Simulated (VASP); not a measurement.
# C21O in VASP: a series of runs

The runs below take C21O through single point, with PBE+D3(BJ).

All numbers are computed with VASP 6.6.1; they aren't measurements. Logs are shortened: lines on timing, memory, paths and dates and some standing lists are left out, and cuts for length are marked.

## 1. The cell of the first run

The cell holds a slab with vacuum, 22 atoms: a = 5.030 Å, b = 3.557 Å, c = 23.825 Å, α = 90.00°, β = 90.00°, γ = 90.00°.

## 2. Single point, PBE+D3(BJ)

Contents of INCAR:

```
PREC = Accurate
ENCUT = 520
EDIFF = 1E-6
ISMEAR = 0
SIGMA = 0.05
LREAL = Auto
LASPH = True
NELM = 100
ALGO = Normal
ISIF = 2
LWAVE = False
LCHARG = False
LDIPOL = True
IDIPOL = 3
DIPOL = 0.5 0.5 0.296
GGA = PE
IVDW = 12
NBANDS = 62
```

Contents of KPOINTS:

```
regular mesh
0
Gamma
  5 8 1
```

Contents of POSCAR:

```
C21O
1.0
    5.0304222913      0.0000000000      0.0000000000
    0.0000000000      3.5570457144      0.0000000000
    0.0000000000      0.0000000000     23.8251416051
C O
21 1
Direct
    0.2500000000      0.0000000000      0.1678898731
    0.7500000000      0.0000000000      0.1678898731
    0.0000000000      0.2500000000      0.1678898731
    0.5000000000      0.2500000000      0.1678898731
    0.0000000000      0.5000000000      0.2206746831
    0.5000000000      0.5000000000      0.2206746831
    0.2500000000      0.7500000000      0.2206746831
    0.7500000000      0.7500000000      0.2206746831
    0.2500000000      0.0023818432      0.2733210081
    0.7500000000      0.0023818432      0.2733210081
    0.0000000000      0.2476181568      0.2733210081
    0.5000000000      0.2476181568      0.2733210081
    0.0000000000      0.5094747646      0.3275705903
    0.5000000000      0.5094747646      0.3275705903
    0.2500000000      0.7405252354      0.3275705903
    0.7500000000      0.7405252354      0.3275705903
    0.2500000000      0.0286707501      0.3725115994
    0.7500000000      0.0286707501      0.3725115994
    0.0000000000      0.2213292499      0.3725115994
    0.5000000000      0.2213292499      0.3725115994
    0.3750000000      0.0286707501      0.5550918364
    0.3750000000      0.0286707501      0.5068234979
```

Potentials or basis: VASP PAW PBE potentials, release 64 (C, O).

On the command line:

```sh
cat potpaw_PBE.64/C/POTCAR potpaw_PBE.64/O/POTCAR > POTCAR
mpirun -np 1 vasp_std > vasp.out
```

OUTCAR:

```text
PREC = Accurate
   ENCUT = 520
   EDIFF = 1E-6
   ISMEAR = 0
   LREAL = Auto
   LASPH = True
   NELM = 100
   ISIF = 2
   GGA = PE
   IVDW = 12
 IVDW          = 12

 ion  position               nearest neighbor table
   1  0.250  0.000  0.168-   3 1.54   4 1.54   7 1.54
   2  0.750  0.000  0.168-   3 1.54   4 1.54   8 1.54
   3  0.000  0.250  0.168-   1 1.54   2 1.54   5 1.54
   4  0.500  0.250  0.168-   1 1.54   2 1.54   6 1.54
   5  0.000  0.500  0.221-   7 1.54   8 1.54   3 1.54  11 1.54
   6  0.500  0.500  0.221-   7 1.54   8 1.54   4 1.54  12 1.54
   7  0.250  0.750  0.221-   5 1.54   6 1.54   1 1.54   9 1.54
   8  0.750  0.750  0.221-   5 1.54   6 1.54   2 1.54  10 1.54
   9  0.250  0.002  0.273-  11 1.53  12 1.53   7 1.54  15 1.59
  10  0.750  0.002  0.273-  11 1.53  12 1.53   8 1.54  16 1.59
  11  0.000  0.248  0.273-   9 1.53  10 1.53   5 1.54  13 1.59
  12  0.500  0.248  0.273-   9 1.53  10 1.53   6 1.54  14 1.59
  13  0.000  0.509  0.328-  19 1.48  16 1.50  15 1.50  11 1.59
  14  0.500  0.509  0.328-  20 1.48  16 1.50  15 1.50  12 1.59
  15  0.250  0.741  0.328-  17 1.48  14 1.50  13 1.50   9 1.59
  16  0.750  0.741  0.328-  18 1.48  14 1.50  13 1.50  10 1.59
  17  0.250  0.029  0.373-  19 1.43  20 1.43  15 1.48
  18  0.750  0.029  0.373-  19 1.43  20 1.43  16 1.48
  19  0.000  0.221  0.373-  17 1.43  18 1.43  13 1.48
  20  0.500  0.221  0.373-  17 1.43  18 1.43  14 1.48
  21  0.375  0.029  0.555-  22 1.15
  22  0.375  0.029  0.507-  21 1.15

  LATTYP: Found a simple orthorhombic cell.
 ALAT       =     3.5570457144
 B/A-ratio  =     1.4142135624
 C/A-ratio  =     6.6980138908

  Lattice vectors:

 A1 = (   0.0000000000,  -3.5570457144,   0.0000000000)
 A2 = (   5.0304222913,   0.0000000000,   0.0000000000)
 A3 = (   0.0000000000,   0.0000000000,  23.8251416051)

Analysis of symmetry for initial positions (statically):
=====================================================================
 Subroutine PRICEL returns:
 Original cell was already a primitive cell.

 Routine SETGRP: Setting up the symmetry group for a
 simple orthorhombic supercell.

 Subroutine GETGRP returns: Found  1 space group operations
 (whereof  1 operations were pure point group operations)
 out of a pool of  8 trial point group operations.

The static configuration has the point symmetry C_1 .

Analysis of symmetry for dynamics (positions and initial velocities):
=====================================================================
 Subroutine PRICEL returns:
 Original cell was already a primitive cell.

 Routine SETGRP: Setting up the symmetry group for a
[... 156 lines left out ...]
   EFERMI =   0.00;   METHOD = LEGACY
   ISMEAR =     0;   SIGMA  =   0.05  broadening in eV -4-tet -1-fermi 0-gaus
   EFERMI_NEDOS =   21; number of points for ismear=-14 and -15
   IALGO  =     38    algorithm
   IMIX   =      4    mixing-type and parameters
     AMIX     =   0.40;   BMIX     =  1.00
     AMIX_MAG =   1.60;   BMIX_MAG =  1.00
  volume/ion in A,a.u.               =      19.38       130.77
  Fermi-wavevector in a.u.,A,eV,Ry     =   0.974793  1.842092 12.928555  0.950222
  Thomas-Fermi vector in A             =   2.105281
   LORBIT       =      0    0 simple, 1 ext, 2 COOP (PROOUT), +10 PAW based schemes
   GGA     = PE    functional components
   LHFCALC =     F    Hartree Fock is set to
   AEXX    =    0.0000 exact exchange contribution
   IVDW    =    12    specifies the selected vdW correction
   LEPSILON=     F    determine dielectric tensor
   LRPA    =     F    only Hartree local field effects (RPA)
 non-spin polarized calculation
 Gauss-broadening in eV      SIGMA  =   0.05
  energy-cutoff  :      520.00
  volume of cell :      426.31
 maximum number of plane-waves:     11543
 NGX is ok and might be reduce to    40

 dipolmoment           0.000000      0.000000      0.116593 electrons x Angstroem

 number of electron      90.0000006 magnetization

 dipolmoment           0.000000      0.000000     -0.039576 electrons x Angstroem

 Free energy of the ion-electron system (eV)
  ---------------------------------------------------
  ext. energy  EPLUGINS =         0.00000000
  ---------------------------------------------------
  free energy    TOTEN  =      -183.31532155 eV

  energy without entropy =     -183.31026856  energy(sigma->0) =     -183.31279506

 E-fermi :  -1.1748     XC(G=0):  -5.0972

 val. band max:       -1.1892489757   @ k =   0.4000   0.5000   0.0000
 cond. band min:      -1.1315320693   @ k =   0.4000   0.5000   0.0000
 fundamental gap:      0.0577169064
 Fermi energy:        -1.1748418661

 k-point     1 :       0.0000    0.0000    0.0000
  band No.  band energies     occupation
      1     -25.1764      2.00000
      2     -22.6934      2.00000
      3     -20.8196      2.00000
      4     -18.2468      2.00000
      5     -18.2465      2.00000
      6     -17.7818      2.00000
[... 1249 lines left out ...]
     56       6.7591      0.00000
     57       7.0216      0.00000
 [bands above 57 left out]

------------------------ aborting loop because EDIFF is reached ----------------------------------------

 vacuum level on the upper side and lower side of the slab       (xc-potential included)        -0.203         0.188

 Edisp (eV)   -3.10872

 E8    (eV) :    -0.9310

  FORCE on cell =-STRESS in cart. coord.  units (eV):
  Direction    XX          YY          ZZ          XY          YZ          ZX
  --------------------------------------------------------------------------------------
  -------------------------------------------------------------------------------------
  Total      -8.23801    11.25909    -5.23922     0.01443    -0.03201     0.00703
  in kB     -30.96017    42.31403   -19.69008     0.05423    -0.12030     0.02644
  external pressure =       -2.78 kB  Pullay stress =        0.00 kB

 VOLUME and BASIS-vectors are now :
 -----------------------------------------------------------------------------
  energy-cutoff  :      520.00
  volume of cell :      426.31
      direct lattice vectors                 reciprocal lattice vectors
     5.030422291  0.000000000  0.000000000     0.198790468  0.000000000  0.000000000
     0.000000000  3.557045714  0.000000000     0.000000000  0.281132175  0.000000000
     0.000000000  0.000000000 23.825141605     0.000000000  0.000000000  0.041972468

 POSITION                                       TOTAL-FORCE (eV/Angst)
 -----------------------------------------------------------------------------------
      1.25761      0.00000      4.00000         0.001427      4.257417      0.937478
      3.77282      0.00000      4.00000         0.003262      4.260732      0.940790
      0.00000      0.88926      4.00000        -0.003497     -4.260994      0.940244
      2.51521      0.88926      4.00000        -0.001189     -4.259188      0.938739
      0.00000      1.77852      5.25761        -0.000458      1.060054     -0.971950
      2.51521      1.77852      5.25761         0.000388      1.061491     -0.965540
[... 14 lines left out ...]
      1.88641      0.10198     13.22514        -0.000897      0.006220     -0.727957
      1.88641      0.10198     12.07514         0.003447     -0.009590      0.772114
 -----------------------------------------------------------------------------------
    total drift:                               -0.000002      0.009457      0.029281

  FREE ENERGIE OF THE ION-ELECTRON SYSTEM (eV)
  ---------------------------------------------------
  free  energy   TOTEN  =      -186.4240390781 eV

  energy  without entropy=     -186.4189860919  energy(sigma->0) =     -186.42151259

 vacuum level on the upper side and lower side of the slab         4.447         4.846
```

OSZICAR:

```text
N       E                     dE             d eps       ncg     rms          rms(c)
DAV:   1     0.680575523102E+03    0.68058E+03   -0.40444E+04  2636   0.123E+03
DAV:   2    -0.104825227968E+03   -0.78540E+03   -0.75397E+03  3630   0.296E+02
DAV:   3    -0.188704976034E+03   -0.83880E+02   -0.82795E+02  3026   0.988E+01
[... 18 lines left out ...]
DAV:  22    -0.183315267422E+03   -0.53332E-04   -0.25710E-06  2336   0.730E-03    0.346E-03
DAV:  23    -0.183315301496E+03   -0.34075E-04   -0.29722E-06  2332   0.690E-03    0.205E-03
DAV:  24    -0.183315312816E+03   -0.11320E-04   -0.75359E-07  2080   0.381E-03    0.872E-04
DAV:  25    -0.183315320664E+03   -0.78482E-05   -0.54078E-07  2148   0.232E-03    0.566E-04
DAV:  26    -0.183315321549E+03   -0.88462E-06   -0.74561E-08  2096   0.109E-03
   1 F= -.18642404E+03 E0= -.18642151E+03  d E =-.505299E-02
```

It took 38 min on 1 thread of Oxide Virtual Turin-like, shared host; peak memory 0.63 GiB.

What came out:

| Property | Result |
| --- | --- |
| Free energy | -186.4240 eV |
| Largest force | 4.364 eV/Å |
| Band gap on the k mesh | zero (bands 45 and 46 overlap by 0.03 eV) |
| Dispersion energy per atom | -0.141 eV |

Forces on the atoms (eV/Å):
```
C    0.001  4.257  0.937
C    0.003  4.261  0.941
C   -0.003 -4.261  0.940
C   -0.001 -4.259  0.939
C    0.000  1.060 -0.972
C    0.000  1.061 -0.966
C    0.000 -1.063 -0.965
C    0.000 -1.061 -0.972
C    0.000 -0.008  0.004
C    0.000 -0.011  0.016
C    0.000  0.011  0.015
C    0.000  0.011  0.003
C    0.007  0.004 -0.024
C   -0.005 -0.010 -0.014
C    0.003  0.003 -0.007
C   -0.005 -0.006 -0.021
C   -0.020  0.004 -0.026
C   -0.015 -0.005  0.054
C    0.016  0.005  0.062
C    0.016  0.011  0.011
C   -0.001  0.006 -0.728
O    0.003 -0.010  0.772
```

Levels at points of the mesh, in eV from the Fermi level:
| k point | band 43 | band 44 | band 45 | band 46 | band 47 | band 48 |
| --- | --- | --- | --- | --- | --- | --- |
| (0.00, 0.00, 0.00) | -0.71 | -0.71 | -0.04 | -0.04 | 0.13 | 1.51 |
| (0.00, 0.50, 0.00) | -0.36 | -0.16 | -0.16 | 0.14 | 0.64 | 0.65 |

## 3. Single point, PBE+D3(BJ)

Contents of INCAR:

```
PREC     = Accurate       # precision mode
ENCUT    = 520            # plane-wave cutoff, eV
EDIFF    = 1E-6           # SCF threshold, eV
ISMEAR   = 0              # smearing method
SIGMA    = 0.05           # smearing width, eV
LREAL    = Auto         
LASPH    = True           # aspherical terms in the spheres
NELM     = 100            # most SCF steps
ALGO     = Normal         # electronic algorithm
ISIF     = 2              # what is computed and relaxed
LWAVE    = False          # write WAVECAR
LCHARG   = True           # write CHGCAR
LDIPOL   = True         
IDIPOL   = 3            
DIPOL    = 0.5 0.5 0.296
GGA      = PE             # functional
IVDW     = 12             # dispersion correction
LELF     = True           # ELF
LVHAR    = True         
LVACPOTAV= True         
NBANDS   = 62             # bands
```

KPOINTS is that of step 2.

Edit POSCAR of step 2 so:

```diff
@@ -28,3 +28,3 @@
     0.5000000000      0.2213292499      0.3725115994
-    0.3750000000      0.0286707501      0.5550918364
-    0.3750000000      0.0286707501      0.5068234979
+    0.3750000000      0.5286707501      0.5550918364
+    0.3750000000      0.5286707501      0.5068234979
```

Potentials or basis: VASP PAW PBE potentials, release 64 (C, O).

On the command line:

```sh
cat potpaw_PBE.64/C/POTCAR potpaw_PBE.64/O/POTCAR > POTCAR
mpirun -np 1 vasp_std > vasp.out
```

It took 36 min on 1 thread of Oxide Virtual Turin-like, shared host; peak memory 0.64 GiB.

It converged, with:

| Quantity | Value |
| --- | --- |
| Free energy | -186.4428 eV |
| Largest force | 4.363 eV/Å |
| Band gap on the k mesh | zero (bands 45 and 46 overlap by 0.03 eV) |
| Dispersion energy per atom | -0.141 eV |

Forces on the atoms (eV/Å):
```
C   -0.001  4.260  0.938
C    0.000  4.259  0.941
C    0.000 -4.260  0.941
C    0.001 -4.260  0.937
C    0.000  1.061 -0.972
C    0.001  1.064 -0.966
C   -0.001 -1.064 -0.966
C    0.000 -1.062 -0.971
C    0.000 -0.010  0.006
C    0.000 -0.011  0.015
C    0.000  0.010  0.016
C    0.000  0.007  0.007
C    0.003  0.005 -0.020
C   -0.002  0.003 -0.003
C    0.004  0.002 -0.010
C   -0.005 -0.004 -0.023
C   -0.002 -0.001  0.037
C   -0.008 -0.007  0.061
C    0.007  0.006  0.053
C    0.005 -0.015  0.002
C    0.001  0.002 -0.734
O   -0.003  0.018  0.710
```

Levels at points of the mesh, in eV from the Fermi level:
| k point | band 42 | band 43 | band 44 | band 45 | band 46 | band 47 | band 48 | band 49 |
| --- | --- | --- | --- | --- | --- | --- | --- | --- |
| (0.00, 0.00, 0.00) | -0.81 | -0.71 | -0.71 | -0.04 | -0.04 | 0.13 | 1.51 | 3.01 |
| (0.00, 0.50, 0.00) | -0.55 | -0.37 | -0.16 | -0.16 | 0.14 | 0.64 | 0.64 | 1.03 |

(Continued in part 2 of 2.)

The gap in the log of VASP goes by the Fermi energy; the results here count the filled bands.